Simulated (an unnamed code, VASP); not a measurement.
**Two plane-wave programs on Cu3N**

```
N Cu
1.0
     3.81400    0.00000    0.00000
     0.00000    3.81400    0.00000
     0.00000    0.00000    3.81400
N Cu
1 3
Direct
  0.00000 0.00000 0.00000
  0.50000 0.00000 0.00000
  0.00000 0.50000 0.00000
  0.00000 0.00000 0.50000
```

Alike in both runs: task single point; functional r2SCAN; k mesh 5 × 5 × 5; occupations fermi-dirac, width 0.1 eV; collinear spin.

|  | VASP | unnamed code |
| --- | --- | --- |
| version | VASP 6.6.1 | unnamed code |
| potentials or method | VASP PAW PBE potentials, release 64 (N, Cu) | PAW, plane waves, scalar-relativistic |
| plane-wave cutoff (eV) | 660 | 500 |
| valence electrons in the cell | 38 | 62 |

The unnamed code gave:

- pressure (GPa): -2.8
- net moment per atom (μB): 0.00

Task: What did VASP give for the same quantities?

Result: Pressure (GPa): -2.1; net moment per atom (μB): 0.00.

VASP's potentials were made for PBE, not for r2SCAN. VASP's potentials hold 38 valence electrons a cell and the unnamed code's 62, so a difference there can come from the potentials and not from the codes. The unnamed code's warnings: seeded moment not kept, stability check not made.
